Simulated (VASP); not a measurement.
# Ge (I4_1/amd) in VASP: relaxation of the atoms with PBEsol

Aim: the relaxation of the atoms of Ge with PBEsol.

Everything below comes from runs of VASP 6.6.1. Logs are shortened: lines on timing, memory, paths and dates and some standing lists are left out, and cuts for length are marked.

## Step 1: The cell of the first run

The structure is tetragonal, space group I4_1/amd (No. 141). Conventional cell: a = 3.998 Å, b = 3.998 Å, c = 5.761 Å, α = 90.00°, β = 90.00°, γ = 90.00°. Ge (site symmetry -4m2) has 4 Ge at 2.46 Å within 3.3 Å.

## Step 2: Relaxation of the atoms, PBEsol (strained cell)

Input file INCAR:

```
ALGO = Normal ; EDIFF = 1E-7
EDIFFG = -0.002 ; ENCUT = 450
GGA = PS ; GGA_COMPAT = F
IBRION = 2 ; ISIF = 2
ISMEAR = 0 ; LASPH = T
LCHARG = F ; LREAL = F
LWAVE = F ; NELM = 120
NELMIN = 4 ; NSW = 60
PREC = Accurate ; SIGMA = 0.1
```

Input file KPOINTS:

```
k-points
0
Gamma
  10 10 10
```

Input file POSCAR:

```
Ge
1.0
    0.0000000000      2.8272233951      2.8804333711
    2.8272233951      0.0000000000      2.8804333711
    2.8272233951      2.8272233951      0.0000000000
Ge
2
Direct
    0.0000000000      0.0000000000      0.0000000000
    0.2500000000      0.2500000000      0.2500000000
```

Potentials or basis: VASP PAW PBE potentials, release 64 (Ge_d).

Launch:

```console
$ cat potpaw_PBE.64/Ge_d/POTCAR > POTCAR
$ mpirun -np 1 vasp_std > vasp.out
```

OUTCAR:

```text
EDIFF = 1E-7
   EDIFFG = -0.002
   ENCUT = 450
   GGA = PS
   IBRION = 2
   ISIF = 2
   ISMEAR = 0
   LASPH = T
   LREAL = F
   NELM = 120
   NELMIN = 4
   NSW = 60
   PREC = Accurate

 ion  position               nearest neighbor table
   1  0.000  0.000  0.000-   2 2.46   2 2.46   2 2.46   2 2.46
   2  0.250  0.250  0.250-   1 2.46   1 2.46   1 2.46   1 2.46

  LATTYP: Found a body centered tetragonal cell.
 ALAT       =     3.9982976692
 C/A-ratio  =     1.4408298778

  Lattice vectors:

 A1 = (  -2.8272233951,   0.0000000000,   2.8804333711)
 A2 = (   2.8272233951,   0.0000000000,   2.8804333711)
 A3 = (   0.0000000000,   2.8272233951,  -2.8804333711)

Analysis of symmetry for initial positions (statically):
=====================================================================
 Subroutine PRICEL returns:
 Original cell was already a primitive cell.

 Routine SETGRP: Setting up the symmetry group for a
 body centered tetragonal supercell.

 Subroutine GETGRP returns: Found 16 space group operations
 (whereof  8 operations were pure point group operations)
 out of a pool of 16 trial point group operations.

The static configuration has the point symmetry D_2d.
 The point group associated with its full space group is D_4h.

Analysis of symmetry for dynamics (positions and initial velocities):
=====================================================================
 Subroutine PRICEL returns:
 Original cell was already a primitive cell.

 Routine SETGRP: Setting up the symmetry group for a
 body centered tetragonal supercell.

 Subroutine GETGRP returns: Found 16 space group operations
 (whereof  8 operations were pure point group operations)
 out of a pool of 16 trial point group operations.

The dynamic configuration has the point symmetry D_2d.
 The point group associated with its full space group is D_4h.

 Subroutine INISYM returns: Found 16 space group operations
 (whereof  8 operations are pure point group operations),
 and found     1 'primitive' translations

----------------------------------------------------------------------------------------

                                     Primitive cell

  volume of cell :      46.0477

  direct lattice vectors                    reciprocal lattice vectors
     0.000000000  2.827223395  2.880433371    -0.176851960  0.176851960  0.173584991
     2.827223395  0.000000000  2.880433371     0.176851960 -0.176851960  0.173584991
     2.827223395  2.827223395  0.000000000     0.176851960  0.176851960 -0.173584991

  length of vectors
     4.036098182  4.036098182  3.998297669     0.304442081  0.304442081  0.304442081

  position of ions in fractional coordinates (direct lattice)
     0.000000000  0.000000000  0.000000000
     0.250000000  0.250000000  0.250000000

  ion indices of the primitive-cell ions
   primitive index   ion index
                 1           1
                 2           2

----------------------------------------------------------------------------------------

 KPOINTS: k-points

Automatic generation of k-mesh.
 Grid dimensions read from file:
 generate k-points for:   10   10   10

 Generating k-lattice:

  Cartesian coordinates                     Fractional coordinates (reciprocal lattice)
    -0.017685196  0.017685196  0.017358499     0.100000000  0.000000000  0.000000000
     0.017685196 -0.017685196  0.017358499     0.000000000  0.100000000  0.000000000
     0.017685196  0.017685196 -0.017358499    -0.000000000 -0.000000000  0.100000000

  Length of vectors
     0.030444208  0.030444208  0.030444208

  Shift w.r.t. Gamma in fractional coordinates (k-lattice)
     0.000000000  0.000000000  0.000000000

 Subroutine IBZKPT returns following result:
 ===========================================

 Found    102 irreducible k-points:

 Following reciprocal coordinates:
            Coordinates               Weight
  0.000000  0.000000  0.000000      1.000000
  0.100000  0.000000  0.000000      8.000000
  0.200000  0.000000  0.000000      8.000000
  0.300000  0.000000  0.000000      8.000000
  0.400000  0.000000  0.000000      8.000000
  0.500000  0.000000  0.000000      4.000000
[... 16 lines left out ...]
  0.300000  0.300000  0.000000      2.000000
  0.400000  0.300000  0.000000      8.000000
 [... further k-points ...]
   k-points           NKPTS =    102   k-points in BZ     NKDIM =    102   number of bands    NBANDS=     18
   number of dos      NEDOS =    301   number of ions     NIONS =      2
   total plane-waves  NPLWV =  21952
   dimension x,y,z NGX =    28 NGY =   28 NGZ =   28
   dimension x,y,z NGXF=    56 NGYF=   56 NGZF=   56
   ions per type =               2
   NGX,Y,Z   is equivalent  to a cutoff of  11.53, 11.53, 11.64 a.u.
   NGXF,Y,Z  is equivalent  to a cutoff of  23.07, 23.07, 23.28 a.u.
 SYSTEM =  unknown system
   PREC   = accura    normal or accurate (medium, high low for compatibility)
   ISTART =      0    job   : 0-new  1-cont  2-samecut
   ICHARG =      2    charge: 1-file 2-atom 10-const
   ISPIN  =      1    spin polarized calculation?
   LNONCOLLINEAR =      F non collinear calculations
   LSORBIT =      F    spin-orbit coupling
   LASPH  =      T    aspherical Exc in radial PAW
   ENCUT  =  450.0 eV  33.07 Ry    5.75 a.u.   6.98  6.98  6.92*2*pi/ulx,y,z
   NELM   =    120;   NELMIN=  4; NELMDL= -5     # of ELM steps
   EDIFF  = 0.1E-06   stopping-criterion for ELM
   LREAL  =      F    real-space projection
   EDIFFG = -.2E-02   stopping-criterion for IOM
   NSW    =     60    number of steps for IOM
   IBRION =      2    ionic relax: 0-MD 1-quasi-New 2-CG
   NFREE  =      1    steps in history (QN), initial steepest desc. (CG)
   ISIF   =      2    stress and relaxation
   ISYM   =      2    0-nonsym 1-usesym 2-fastsym
   POTIM  = 0.5000    time-step for ionic-motion
   TEBEG  =    0.0;   TEEND  =   0.0 temperature during run
   PSTRESS=    0.0 pullay stress
   NELECT =      28.0000    total number of electrons
   NUPDOWN=      -1.0000    fix difference up-down
   EMIN   =  10.00;   EMAX   =-10.00  energy-range for DOS
   EFERMI =   0.00;   METHOD = LEGACY
   ISMEAR =     0;   SIGMA  =   0.10  broadening in eV -4-tet -1-fermi 0-gaus
   EFERMI_NEDOS =   21; number of points for ismear=-14 and -15
   IALGO  =     38    algorithm
   IMIX   =      4    mixing-type and parameters
     AMIX     =   0.40;   BMIX     =  1.00
     AMIX_MAG =   1.60;   BMIX_MAG =  1.00
  volume/ion in A,a.u.               =      23.02       155.37
  Fermi-wavevector in a.u.,A,eV,Ry     =   1.386942  2.620939 26.172259  1.923607
  Thomas-Fermi vector in A             =   2.511210
   LORBIT       =      0    0 simple, 1 ext, 2 COOP (PROOUT), +10 PAW based schemes
   GGA     = PS    functional components
   LHFCALC =     F    Hartree Fock is set to
   AEXX    =    0.0000 exact exchange contribution
   IVDW    =     0    specifies the selected vdW correction
   LEPSILON=     F    determine dielectric tensor
   LRPA    =     F    only Hartree local field effects (RPA)
 conjugate gradient relaxation of ions
 non-spin polarized calculation
 Gauss-broadening in eV      SIGMA  =   0.10
  energy-cutoff  :      450.00
  volume of cell :       46.05
 maximum number of plane-waves:      1012
   NGX = 13   NGY = 13   NGZ = 13

 number of electron      27.9999973 magnetization

 Free energy of the ion-electron system (eV)
  ---------------------------------------------------
  ext. energy  EPLUGINS =         0.00000000
  ---------------------------------------------------
  free energy    TOTEN  =        -9.86751355 eV

  energy without entropy =       -9.86718010  energy(sigma->0) =       -9.86734682

 E-fermi :   4.6939     XC(G=0): -10.0490

 val. band max:        4.6015911997   @ k =   0.0000   0.0000   0.0000
 cond. band min:       4.7472073983   @ k =   0.0000   0.0000   0.0000
 fundamental gap:      0.1456161986
 Fermi energy:         4.6939041472

 k-point     1 :       0.0000    0.0000    0.0000
  band No.  band energies     occupation
      1     -20.0423      2.00000
      2     -20.0423      2.00000
      3     -20.0383      2.00000
      4     -20.0065      2.00000
      5     -20.0052      2.00000
      6     -19.8080      2.00000
[... 10 lines left out ...]
     17       7.1955      0.00000
     18       7.2844      0.00000

 k-point     2 :       0.1000    0.0000    0.0000
  band No.  band energies     occupation
      1     -20.0478      2.00000
      2     -20.0454      2.00000
      3     -20.0391      2.00000
      4     -19.9987      2.00000
      5     -19.9978      2.00000
      6     -19.8137      2.00000
[... 10 lines left out ...]
     17       7.5368      0.00000
     18       7.7853      0.00000

 k-point     3 :       0.2000    0.0000    0.0000
  band No.  band energies     occupation
      1     -20.0567      2.00000
      2     -20.0535      2.00000
      3     -20.0354      2.00000
      4     -19.9848      2.00000
      5     -19.9845      2.00000
      6     -19.8241      2.00000
[... 10 lines left out ...]
     17       8.0859      0.00000
     18       9.3037      0.00000

 k-point     4 :       0.3000    0.0000    0.0000
  band No.  band energies     occupation
      1     -20.0631      2.00000
      2     -20.0591      2.00000
      3     -20.0302      2.00000
      4     -19.9734      2.00000
      5     -19.9733      2.00000
      6     -19.8330      2.00000
[... 375 lines left out ...]
      4     -19.9753      2.00000
      5     -19.9526      2.00000
      6     -19.8565      2.00000
[... 10 lines left out ...]
     17       8.7523      0.00000
     18       9.7465      0.00000

 k-point    23 :       0.3000    0.3000    0.0000
  band No.  band energies     occupation
      1     -20.0664      2.00000
      2     -20.0664      2.00000
      3     -20.0434      2.00000
      4     -19.9602      2.00000
      5     -19.9162      2.00000
      6     -19.9130      2.00000
[... 10 lines left out ...]
     17      11.3190      0.00000
     18      11.3190      0.00000

 k-point    24 :       0.4000    0.3000    0.0000
  band No.  band energies     occupation
      1     -20.0757      2.00000
      2     -20.0711      2.00000
      3     -20.0284      2.00000
      4     -19.9458      2.00000
      5     -19.9299      2.00000
      6     -19.8993      2.00000
[... 10 lines left out ...]
     17      11.2325      0.00000
     18      11.8404      0.00000

 [... further k-points ...]

------------------------ aborting loop because EDIFF is reached ----------------------------------------

  FORCE on cell =-STRESS in cart. coord.  units (eV):
  Direction    XX          YY          ZZ          XY          YZ          ZX
  --------------------------------------------------------------------------------------
  -------------------------------------------------------------------------------------
  Total       -0.1174327     -0.1174327     -0.5050830      0.0000000     -0.0000000      0.0000000
  in kB       -4.0859345     -4.0859345    -17.5737839      0.0000000     -0.0000000      0.0000000
  external PRESSURE =      -8.5818843 kB  Pullay stress =       0.0000000 kB

 VOLUME and BASIS-vectors are now :
 -----------------------------------------------------------------------------
  energy-cutoff  :      450.00
  volume of cell :       46.05
      direct lattice vectors                 reciprocal lattice vectors
     0.000000000  2.827223395  2.880433371    -0.176851960  0.176851960  0.173584991
     2.827223395  0.000000000  2.880433371     0.176851960 -0.176851960  0.173584991
     2.827223395  2.827223395  0.000000000     0.176851960  0.176851960 -0.173584991

 POSITION                                       TOTAL-FORCE (eV/Angst)
 -----------------------------------------------------------------------------------
      0.00000      0.00000      0.00000         0.000000      0.000000     -0.000000
      1.41361      1.41361      1.44022        -0.000000     -0.000000      0.000000
 -----------------------------------------------------------------------------------
    total drift:                                0.000000      0.000000      0.000000

  FREE ENERGIE OF THE ION-ELECTRON SYSTEM (eV)
  ---------------------------------------------------
  free  energy   TOTEN  =        -9.8675135503 eV

  energy  without entropy=       -9.8671800974  energy(sigma->0) =       -9.86734682

 reached required accuracy - stopping structural energy minimisation
```

It took 1.8 min on 1 thread of Intel Xeon 8259CL, shared host; peak memory 0.19 GiB.

Results:

```
Free energy             : -9.8675 eV
Pressure after relaxing : -0.9 GPa
Band gap on the k mesh  : zero (filled and empty bands touch)
```

Final structure:
```xyz
2
Lattice="0.0000 2.8272 2.8804 2.8272 0.0000 2.8804 2.8272 2.8272 0.0000" Properties=species:S:1:pos:R:3 pbc="T T T"
Ge    0.0000    0.0000    0.0000
Ge    1.4136    1.4136    1.4402
```

Levels at points of the mesh, in eV from the Fermi level:
```csv
k point,band 11,band 12,band 13,band 14,band 15,band 16,band 17,band 18
"(0.00, 0.00, 0.00)",-12.66,-0.16,-0.09,0.05,0.05,2.50,2.50,2.59
"(0.50, 0.00, 0.00)",-10.61,-7.54,-1.46,-1.29,0.07,3.66,3.77,6.97
"(0.50, 0.50, 0.00)",-8.89,-8.89,-2.94,-2.94,0.79,0.79,9.34,9.34
"(0.50, 0.00, 0.50)",-8.80,-8.80,-3.07,-3.07,0.64,0.64,9.34,9.34
```

Caveat: the cell differs from its parent crystal (strained cell); semilocal functionals underestimate gaps, and a narrow one can read as zero; the PAW data sets were made with another functional, which shifts forces and pressure a little.

The gap in the log of VASP goes by the Fermi energy; the results here count the filled bands.